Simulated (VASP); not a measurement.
A run of VASP 6.6.1 is set up as follows.

Contents of INCAR:

```
SYSTEM = Be3Cd
ALGO = Fast ; EDIFF = 1E-6
ENCUT = 520 ; GGA = PE
ISIF = 2 ; ISMEAR = 0
LASPH = .TRUE. ; LCHARG = .TRUE.
LELF = .TRUE. ; LREAL = .FALSE.
LVHAR = .TRUE. ; LWAVE = .FALSE.
NBANDS = 28 ; NELM = 80
PREC = Accurate ; SIGMA = 0.1
```

The input KPOINTS:

```
k-points
0
G
  12 12 10
  0 0 0
```

The input POSCAR:

```
Be3Cd
1.0
    5.4077600796      0.0000000000      0.0000000000
   -2.7038800398      4.6832576065      0.0000000000
    0.0000000000      0.0000000000      3.6753506880
Be Cd
6 2
Direct
    0.8644094759      0.7288189519      0.2500000000
    0.1355905241      0.8644094759      0.7500000000
    0.2711810481      0.1355905241      0.2500000000
    0.1355905241      0.2711810481      0.7500000000
    0.8644094759      0.1355905241      0.2500000000
    0.7288189519      0.8644094759      0.7500000000
    0.3333333333      0.6666666667      0.2500000000
    0.6666666667      0.3333333333      0.7500000000
```

Potentials or basis: VASP PAW PBE potentials, release 64 (Be, Cd).

The run is started by

```console
$ cat potpaw_PBE.64/Be/POTCAR potpaw_PBE.64/Cd/POTCAR > POTCAR
$ mpirun -np 1 vasp_std > vasp.out
```

Task: What does it give for the pressure?

Result: 0.3 GPa.

Task: Estimate the largest force.

Result: 0.003 eV/Å.

Task: Predict the band gap on the k mesh.

Result: Zero (bands 18 and 19 overlap by 2.01 eV).

Forces in eV/Å, atoms in the order of the input:
```
Be   0.000 -0.003  0.000
Be   0.003 -0.002  0.000
Be   0.003  0.002  0.000
Be   0.000  0.003  0.000
Be  -0.003  0.002  0.000
Be  -0.003 -0.002  0.000
Cd   0.000  0.000  0.000
Cd   0.000  0.000  0.000
```

Time and hardware: the PBE single point behind this (8 atoms in its input) took 4.5 min (wall time) on one MPI rank of AMD EPYC 7R13 (Zen 3). The host was shared, so the time is rough.
